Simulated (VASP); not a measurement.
# Sc3Fe (Pm-3m) in VASP: a series of runs

The runs below take Sc3Fe through single point, with r2SCAN.

Everything below comes from runs of VASP 6.6.1. Logs are shortened: lines on timing, memory, paths and dates and some standing lists are left out, and cuts for length are marked.

**1. The cell of the first run**

It takes space group Pm-3m (No. 221, cubic). The conventional cell has a = 4.205 Å, b = 4.205 Å, c = 4.205 Å, α = 90.00°, β = 90.00°, γ = 90.00°. Fe (site symmetry m-3m) has 12 Sc at 2.97 Å within 3.9 Å. Within 3.9 Å of Sc (site symmetry 4/mmm) lie 4 Fe at 2.97 Å and 8 Sc at 2.97 Å.

**2. Single point, r2SCAN**

Contents of POSCAR:

```
Sc3Fe
1.0
    4.2051990000      0.0000000000      0.0000000000
    0.0000000000      4.2051990000      0.0000000000
    0.0000000000      0.0000000000      4.2051990000
Fe Sc
1 3
Direct
    0.0000000000      0.0000000000      0.0000000000
    0.0000000000      0.5000000000      0.5000000000
    0.5000000000      0.0000000000      0.5000000000
    0.5000000000      0.5000000000      0.0000000000
```

Contents of INCAR.step1:

```
PREC = Accurate
ENCUT = 660
ISMEAR = -1
SIGMA = 0.1
LREAL = F
LASPH = T
NELM = 120
NBANDS = 28
GGA = PE
ALGO = Normal
EDIFF = 1E-5
LWAVE = T
LCHARG = F
GGA_COMPAT = F
```

Contents of INCAR.step2:

```
PREC = Accurate
ENCUT = 660
EDIFF = 1E-6
ISMEAR = -1
SIGMA = 0.1
LREAL = F
LASPH = T
NELM = 120
ALGO = Normal
ISIF = 2
LWAVE = F
LCHARG = T
METAGGA = R2SCAN
LMIXTAU = T
LELF = T
LVHAR = T
NBANDS = 28
ISTART = 1
GGA_COMPAT = F
```

Contents of KPOINTS:

```
regular mesh
0
Gamma
  8 8 8
```

Potentials or basis: VASP PAW PBE potentials, release 64 (Fe, Sc_sv).

On the command line:

```console
cat potpaw_PBE.64/Fe/POTCAR potpaw_PBE.64/Sc_sv/POTCAR > POTCAR
cp INCAR.step1 INCAR
mpirun -np 1 vasp_std > vasp.out
cp INCAR.step2 INCAR
mpirun -np 1 vasp_std > vasp.out
```

OUTCAR:

```text
PREC = Accurate
   ENCUT = 660
   EDIFF = 1E-6
   ISMEAR = -1
   LREAL = F
   LASPH = T
   NELM = 120
   ISIF = 2
   METAGGA = R2SCAN
   ISTART = 1

 ion  position               nearest neighbor table
   1  0.000  0.000  0.000-   2 2.97   3 2.97   4 2.97   2 2.97   3 2.97   2 2.97   4 2.97   2 2.97
                             3 2.97   4 2.97   3 2.97   4 2.97
   2  0.000  0.500  0.500-   1 2.97   3 2.97   4 2.97   1 2.97   4 2.97   1 2.97   3 2.97   1 2.97
                             3 2.97   4 2.97   4 2.97   3 2.97
   3  0.500  0.000  0.500-   1 2.97   2 2.97   4 2.97   1 2.97   4 2.97   2 2.97   4 2.97   4 2.97
                             1 2.97   2 2.97   1 2.97   2 2.97
   4  0.500  0.500  0.000-   1 2.97   2 2.97   3 2.97   2 2.97   3 2.97   1 2.97   3 2.97   3 2.97
                             1 2.97   2 2.97   2 2.97   1 2.97

  LATTYP: Found a simple cubic cell.
 ALAT       =     4.2051990000

  Lattice vectors:

 A1 = (   4.2051990000,   0.0000000000,   0.0000000000)
 A2 = (   0.0000000000,   4.2051990000,   0.0000000000)
 A3 = (   0.0000000000,   0.0000000000,   4.2051990000)

Analysis of symmetry for initial positions (statically):
=====================================================================
 Subroutine PRICEL returns:
 Original cell was already a primitive cell.

 Routine SETGRP: Setting up the symmetry group for a
 simple cubic supercell.

 Subroutine GETGRP returns: Found 48 space group operations
 (whereof 48 operations were pure point group operations)
 out of a pool of 48 trial point group operations.

The static configuration has the point symmetry O_h .

Analysis of symmetry for dynamics (positions and initial velocities):
=====================================================================
 Subroutine PRICEL returns:
 Original cell was already a primitive cell.

 Routine SETGRP: Setting up the symmetry group for a
 simple cubic supercell.

 Subroutine GETGRP returns: Found 48 space group operations
 (whereof 48 operations were pure point group operations)
 out of a pool of 48 trial point group operations.

The dynamic configuration has the point symmetry O_h .

 Subroutine INISYM returns: Found 48 space group operations
 (whereof 48 operations are pure point group operations),
 and found     1 'primitive' translations

----------------------------------------------------------------------------------------

                                     Primitive cell

  volume of cell :      74.3635

  direct lattice vectors                    reciprocal lattice vectors
     4.205199000  0.000000000  0.000000000     0.237800875  0.000000000  0.000000000
     0.000000000  4.205199000  0.000000000     0.000000000  0.237800875  0.000000000
     0.000000000  0.000000000  4.205199000     0.000000000  0.000000000  0.237800875

  length of vectors
     4.205199000  4.205199000  4.205199000     0.237800875  0.237800875  0.237800875

  position of ions in fractional coordinates (direct lattice)
     0.000000000  0.000000000  0.000000000
     0.000000000  0.500000000  0.500000000
     0.500000000  0.000000000  0.500000000
     0.500000000  0.500000000  0.000000000

  ion indices of the primitive-cell ions
   primitive index   ion index
                 1           1
                 2           2
                 3           3
                 4           4

----------------------------------------------------------------------------------------

 KPOINTS: regular mesh

Automatic generation of k-mesh.
 Grid dimensions read from file:
 generate k-points for:    8    8    8

 Generating k-lattice:

  Cartesian coordinates                     Fractional coordinates (reciprocal lattice)
     0.029725109  0.000000000  0.000000000     0.125000000  0.000000000  0.000000000
     0.000000000  0.029725109  0.000000000     0.000000000  0.125000000  0.000000000
     0.000000000  0.000000000  0.029725109     0.000000000  0.000000000  0.125000000

  Length of vectors
     0.029725109  0.029725109  0.029725109

  Shift w.r.t. Gamma in fractional coordinates (k-lattice)
     0.000000000  0.000000000  0.000000000

 Subroutine IBZKPT returns following result:
 ===========================================

 Found     35 irreducible k-points:

 Following reciprocal coordinates:
            Coordinates               Weight
  0.000000  0.000000  0.000000      1.000000
  0.125000  0.000000  0.000000      6.000000
  0.250000  0.000000  0.000000      6.000000
  0.375000  0.000000  0.000000      6.000000
  0.500000  0.000000  0.000000      3.000000
  0.125000  0.125000  0.000000     12.000000
[... 16 lines left out ...]
  0.375000  0.375000  0.125000     24.000000
  0.500000  0.375000  0.125000     24.000000
 [... further k-points ...]
   k-points           NKPTS =     35   k-points in BZ     NKDIM =     35   number of bands    NBANDS=     28
   number of dos      NEDOS =    301   number of ions     NIONS =      4
   total plane-waves  NPLWV =  46656
   dimension x,y,z NGX =    36 NGY =   36 NGZ =   36
   dimension x,y,z NGXF=    72 NGYF=   72 NGZF=   72
   ions per type =               1   3
   NGX,Y,Z   is equivalent  to a cutoff of  14.23, 14.23, 14.23 a.u.
   NGXF,Y,Z  is equivalent  to a cutoff of  28.46, 28.46, 28.46 a.u.
 SYSTEM =  unknown system
   PREC   = accura    normal or accurate (medium, high low for compatibility)
   ISTART =      1    job   : 0-new  1-cont  2-samecut
   ICHARG =      0    charge: 1-file 2-atom 10-const
   ISPIN  =      1    spin polarized calculation?
   LNONCOLLINEAR =      F non collinear calculations
   LSORBIT =      F    spin-orbit coupling
   LASPH  =      T    aspherical Exc in radial PAW
   ENCUT  =  660.0 eV  48.51 Ry    6.96 a.u.   8.81  8.81  8.81*2*pi/ulx,y,z
   NELM   =    120;   NELMIN=  2; NELMDL=  0     # of ELM steps
   EDIFF  = 0.1E-05   stopping-criterion for ELM
   LREAL  =      F    real-space projection
   EDIFFG = 0.1E-04   stopping-criterion for IOM
   NSW    =      0    number of steps for IOM
   IBRION =     -1    ionic relax: 0-MD 1-quasi-New 2-CG
   NFREE  =      0    steps in history (QN), initial steepest desc. (CG)
   ISIF   =      2    stress and relaxation
   ISYM   =      2    0-nonsym 1-usesym 2-fastsym
   POTIM  = 0.5000    time-step for ionic-motion
   TEBEG  =    0.0;   TEEND  =   0.0 temperature during run
   PSTRESS=    0.0 pullay stress
   NELECT =      41.0000    total number of electrons
   NUPDOWN=      -1.0000    fix difference up-down
   EMIN   =  10.00;   EMAX   =-10.00  energy-range for DOS
   EFERMI =   0.00;   METHOD = LEGACY
   ISMEAR =    -1;   SIGMA  =   0.10  broadening in eV -4-tet -1-fermi 0-gaus
   EFERMI_NEDOS =   21; number of points for ismear=-14 and -15
   IALGO  =     38    algorithm
   IMIX   =      4    mixing-type and parameters
     AMIX     =   0.40;   BMIX     =  1.00
     AMIX_MAG =   1.60;   BMIX_MAG =  1.00
  volume/ion in A,a.u.               =      18.59       125.46
  Fermi-wavevector in a.u.,A,eV,Ry     =   1.342403  2.536774 24.518320  1.802046
  Thomas-Fermi vector in A             =   2.470560
   LORBIT       =      0    0 simple, 1 ext, 2 COOP (PROOUT), +10 PAW based schemes
   METAGGA = R2SCAN    functional components
   LHFCALC =     F    Hartree Fock is set to
   AEXX    =    0.0000 exact exchange contribution
   IVDW    =     0    specifies the selected vdW correction
   LEPSILON=     F    determine dielectric tensor
   LRPA    =     F    only Hartree local field effects (RPA)
 non-spin polarized calculation
  energy-cutoff  :      660.00
  volume of cell :       74.36
 maximum number of plane-waves:      2897
 NGX is ok and might be reduce to    36

 number of electron      41.0000005 magnetization

 Free energy of the ion-electron system (eV)
  ---------------------------------------------------
  ext. energy  EPLUGINS =         0.00000000
  ---------------------------------------------------
  free energy    TOTEN  =       -46.90543246 eV

  energy without entropy =      -46.70523146  energy(sigma->0) =      -46.80533196

 E-fermi :   4.8528     XC(G=0): -11.7904

 val. band max:        4.8442168752   @ k =   0.2500   0.2500   0.0000
 cond. band min:       4.8804557473   @ k =   0.2500   0.1250   0.1250
 fundamental gap:      0.0362388721
 Fermi energy:         4.8527620994

 k-point     1 :       0.0000    0.0000    0.0000
  band No.  band energies     occupation
      1     -46.4837      2.00000
      2     -46.2972      2.00000
      3     -46.2972      2.00000
      4     -24.4377      2.00000
      5     -24.4377      2.00000
      6     -24.4377      2.00000
[... 20 lines left out ...]
     27       7.5558      0.00000
     28       8.5347      0.00000

 k-point     2 :       0.1250    0.0000    0.0000
  band No.  band energies     occupation
      1     -46.4774      2.00000
      2     -46.3035      2.00000
      3     -46.2971      2.00000
      4     -24.4243      2.00000
      5     -24.4243      2.00000
      6     -24.4173      2.00000
[... 20 lines left out ...]
     27       7.4275      0.00000
     28       8.4806      0.00000

 k-point     3 :       0.2500    0.0000    0.0000
  band No.  band energies     occupation
      1     -46.4598      2.00000
      2     -46.3208      2.00000
      3     -46.2969      2.00000
      4     -24.3886      2.00000
      5     -24.3886      2.00000
      6     -24.3582      2.00000
[... 20 lines left out ...]
     27       7.2098      0.00000
     28       8.3970      0.00000

 k-point     4 :       0.3750    0.0000    0.0000
  band No.  band energies     occupation
      1     -46.4360      2.00000
      2     -46.3445      2.00000
      3     -46.2966      2.00000
      4     -24.3458      2.00000
      5     -24.3458      2.00000
      6     -24.2665      2.00000
[... 20 lines left out ...]
     27       7.0513      0.00000
     28       7.7011      0.00000

 k-point     5 :       0.5000    0.0000    0.0000
  band No.  band energies     occupation
      1     -46.4213      2.00000
      2     -46.3592      2.00000
      3     -46.2965      2.00000
      4     -24.3246      2.00000
      5     -24.3246      2.00000
      6     -24.1766      2.00000
[... 20 lines left out ...]
     27       7.0966      0.00000
     28       7.3029      0.00000

 k-point     6 :       0.1250    0.1250    0.0000
  band No.  band energies     occupation
      1     -46.4713      2.00000
      2     -46.3062      2.00000
      3     -46.3003      2.00000
      4     -24.4372      2.00000
      5     -24.4107      2.00000
      6     -24.3735      2.00000
[... 463 lines left out ...]
      5     -24.2455      2.00000
      6     -24.1963      2.00000
[... 20 lines left out ...]
     27       6.9356      0.00000
     28       7.9543      0.00000

 k-point    22 :       0.5000    0.2500    0.1250
  band No.  band energies     occupation
      1     -46.3993      2.00000
      2     -46.3586      2.00000
      3     -46.3178      2.00000
      4     -24.4731      2.00000
      5     -24.2493      2.00000
      6     -24.1953      2.00000
[... 20 lines left out ...]
     27       6.8249      0.00000
     28       7.9122      0.00000

 k-point    23 :       0.3750    0.3750    0.1250
  band No.  band energies     occupation
      1     -46.3945      2.00000
      2     -46.3493      2.00000
      3     -46.3315      2.00000
      4     -24.5068      2.00000
      5     -24.2829      2.00000
      6     -24.1775      2.00000
[... 20 lines left out ...]
     27       6.9189      0.00000
     28       7.8650      0.00000

 k-point    24 :       0.5000    0.3750    0.1250
  band No.  band energies     occupation
      1     -46.3804      2.00000
      2     -46.3583      2.00000
      3     -46.3363      2.00000
      4     -24.5143      2.00000
      5     -24.3067      2.00000
      6     -24.1580      2.00000
[... 20 lines left out ...]
     27       6.8175      0.00000
     28       7.6809      0.00000

 [... further k-points ...]
[... 5 lines left out ...]
  --------------------------------------------------------------------------------------
  -------------------------------------------------------------------------------------
  Total        1.4799659      1.4799659      1.4799659     -0.0000000     -0.0000000     -0.0000000
  in kB       31.8861902     31.8861902     31.8861902     -0.0000000     -0.0000000     -0.0000000
  external PRESSURE =      31.8861902 kB  Pullay stress =       0.0000000 kB

 VOLUME and BASIS-vectors are now :
 -----------------------------------------------------------------------------
  energy-cutoff  :      660.00
  volume of cell :       74.36
      direct lattice vectors                 reciprocal lattice vectors
     4.205199000  0.000000000  0.000000000     0.237800875  0.000000000  0.000000000
     0.000000000  4.205199000  0.000000000     0.000000000  0.237800875  0.000000000
     0.000000000  0.000000000  4.205199000     0.000000000  0.000000000  0.237800875

 POSITION                                       TOTAL-FORCE (eV/Angst)
 -----------------------------------------------------------------------------------
      0.00000      0.00000      0.00000         0.000000      0.000000      0.000000
      0.00000      2.10260      2.10260         0.000000      0.000000      0.000000
      2.10260      0.00000      2.10260         0.000000      0.000000      0.000000
      2.10260      2.10260      0.00000         0.000000      0.000000      0.000000
 -----------------------------------------------------------------------------------
    total drift:                                0.000000      0.000000      0.000000

  FREE ENERGIE OF THE ION-ELECTRON SYSTEM (eV)
  ---------------------------------------------------
  free  energy   TOTEN  =       -46.9054324637 eV

  energy  without entropy=      -46.7052314590  energy(sigma->0) =      -46.80533196
```

Wall time 4.8 min (1 thread of Intel Xeon (Emerald Rapids), shared host); peak memory 0.28 GiB.

What came out:

```yaml
Free_energy: -46.9054 eV
Pressure: 3.2 GPa
Band_gap_on_the_k_mesh: zero (an odd number of electrons rules out a gap without spin polarisation)
```

Caveat: the cell stands under pressure; the PAW data sets were made with another functional, which shifts forces and pressure a little; the run has no spin polarisation. Spin polarisation is off, so any magnetic state and its effect on volume and gap are missing.

**3. Single point, r2SCAN**

POSCAR is that of step 2.

Contents of INCAR.step1:

```
SYSTEM = Sc3Fe
ALGO = Normal
EDIFF = 1E-5
ENCUT = 660
GGA = PE
GGA_COMPAT = .FALSE.
ISMEAR = -1
LASPH = .TRUE.
LCHARG = .FALSE.
LREAL = .FALSE.
LWAVE = .TRUE.
NBANDS = 28
NELM = 120
PREC = Accurate
SIGMA = 0.1
```

Contents of INCAR.step2:

```
SYSTEM = Sc3Fe
ALGO = Normal
EDIFF = 1E-6
ENCUT = 660
GGA_COMPAT = .FALSE.
ISIF = 2
ISMEAR = -1
ISTART = 1
LASPH = .TRUE.
LCHARG = .FALSE.
LMIXTAU = .TRUE.
LREAL = .FALSE.
LWAVE = .FALSE.
METAGGA = R2SCAN
NBANDS = 28
NELM = 120
PREC = Accurate
SIGMA = 0.1
```

Contents of KPOINTS:

```
k-points
0
G
  4 4 4
  0 0 0
```

Potentials or basis: VASP PAW PBE potentials, release 64 (Fe, Sc_sv).

On the command line:

```console
cat potpaw_PBE.64/Fe/POTCAR potpaw_PBE.64/Sc_sv/POTCAR > POTCAR
cp INCAR.step1 INCAR
mpirun -np 1 vasp_std > vasp.out
cp INCAR.step2 INCAR
mpirun -np 1 vasp_std > vasp.out
```

Run time: 2 min. Hardware: 1 thread of Intel Xeon (Emerald Rapids), shared host; peak memory 0.23 GiB.

The run converged. Its results:

```
Free energy            : -46.9145 eV
Pressure               : 3.0 GPa
Band gap on the k mesh : zero (an odd number of electrons rules out a gap without spin polarisation)
```

Levels at points of the mesh, in eV from the Fermi level:
| k point | band 17 | band 18 | band 19 | band 20 | band 21 | band 22 | band 23 | band 24 |
| --- | --- | --- | --- | --- | --- | --- | --- | --- |
| (0.00, 0.00, 0.00) | -1.60 | -1.60 | -1.60 | 0.74 | 0.74 | 0.74 | 1.64 | 1.64 |
| (0.50, 0.00, 0.00) | -1.04 | -0.87 | -0.87 | -0.24 | -0.02 | -0.02 | 0.15 | 1.82 |
| (0.50, 0.50, 0.00) | -0.86 | -0.86 | -0.74 | -0.45 | -0.18 | -0.09 | 0.37 | 0.72 |
| (0.50, 0.50, 0.50) | -0.37 | -0.37 | 0.36 | 0.36 | 0.36 | 0.43 | 0.43 | 0.43 |

Caveat: the k points lie up to 0.37 Å⁻¹ apart, too coarse for converged energies and pressures of a metal; the PAW data sets were made with another functional, which shifts forces and pressure a little; the run has no spin polarisation.

The gap in the log of VASP goes by the Fermi energy; the results here count the filled bands.